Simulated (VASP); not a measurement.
TiAs3: single point with PBE

The system is TiAs3.

```xyz
8
Lattice="6.0778 0.0000 0.0000 -3.0389 5.2636 0.0000 0.0000 0.0000 4.8784" Properties=species:S:1:pos:R:3 pbc="T T T"
Ti    0.0000    3.5090    1.2196
Ti    3.0389    1.7545    3.6588
As    3.0389    3.5055    1.2196
As   -1.5164    4.3846    3.6588
As    1.5225    0.8790    1.2196
As    0.0000    1.7580    3.6588
As    4.5553    0.8790    1.2196
As    1.5164    4.3846    3.6588
```

```
Program             : VASP 6.6.1
Task                : single point
Functional          : PBE
Potentials or basis : VASP PAW PBE potentials, release 64 (Ti_sv, As)
Cutoff              : 500 eV
k mesh              : 3 × 3 × 4
Occupations         : gaussian, width 0.1 eV
Spin                : no spin polarisation
```

| Item | Value |
| --- | --- |
| Pressure | -5.9 GPa |
| Largest force | 1.111 eV/Å |
| Band gap on the k mesh | zero (bands 27 and 28 overlap by 0.86 eV) |

Forces on the atoms (eV/Å):
```
Ti   0.000  0.000  0.000
Ti   0.000  0.000  0.000
As   0.000 -1.111  0.000
As   0.962 -0.555  0.000
As   0.962  0.555  0.000
As   0.000  1.111  0.000
As  -0.962  0.555  0.000
As  -0.962 -0.555  0.000
```

Stress tensor (GPa, compression positive):
```
-7.04  0.00  0.00
 0.00 -7.04  0.00
 0.00  0.00 -3.51
```

Levels at points of the mesh, in eV from the Fermi level:
```tsv
k point	band 24	band 25	band 26	band 27	band 28	band 29	band 30	band 31
(0.00, 0.00, 0.00)	-1.67	-1.67	0.04	0.04	0.22	0.44	0.75	0.76
(0.00, 0.00, 0.50)	0.31	0.31	0.31	0.57	0.57	0.58	0.58	0.58
```

Run time: 31 s on 1 thread of Intel Xeon 8481C, with other jobs on the host, peak memory 0.28 GiB.

Caveat: the k points lie up to 0.40 Å⁻¹ apart, too coarse for converged energies and pressures of a metal; forces of over 1 eV/Å act on the atoms, so gaps and moduli don't describe the material at rest.
